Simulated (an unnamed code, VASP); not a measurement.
MgF2: VASP beside the unnamed code

```
Mg F
1.0
     4.69737    0.00000    0.00000
     0.00000    4.69737    0.00000
     0.00000    0.00000    3.09325
Mg F
2 4
Cartesian
  0.0000 0.0000 0.0000
  2.3487 2.3487 1.5466
  1.4260 1.4260 0.0000
  3.2714 3.2714 0.0000
  3.7747 0.9227 1.5466
  0.9227 3.7747 1.5466
```

Alike in both runs: functional PBE; k mesh 7 × 7 × 11; occupations fermi-dirac, width 0.1 eV; no spin polarisation.

The unnamed code relaxed the structure, and its values are those at the end. VASP's run is a single point on that final structure, the one shown.

```csv
,VASP,unnamed code
version,VASP 6.6.1,unnamed code
potentials or method,"VASP PAW PBE potentials, release 64 (Mg, F)","PAW with the unnamed code's default frozen-core files, scalar-relativistic"
plane-wave cutoff (eV),600,420
valence electrons in the cell,32,48
```

```tsv
	VASP	unnamed code	unnamed code less VASP
pressure (GPa)	-1.0	0.0	+1.01
```

VASP's potentials hold 32 valence electrons a cell and the unnamed code's 48, so a difference there can come from the potentials and not from the codes.

Cost of the runs:

|  | VASP | unnamed code |
| --- | --- | --- |
| wall time | not given | 6 s |
| run on | 1 core | 2 threads |
| processor | AMD EPYC 7R13 (Zen 3) | Intel Xeon 6975P-C (Granite Rapids) |
| launch command | `mpirun -np 1 vasp_std > vasp.out` | `dft run input.yaml --threads 2 --pin off --max-ram 5120MiB --backend cpu --events-out ev --progress --plain --runs-dir out` |

Each time is that of a single run on a host shared with other jobs, which can slow it. The unnamed code's time covers its whole relaxation, of 5 steps. The unnamed code was a development build. These times show the scale of the cost.
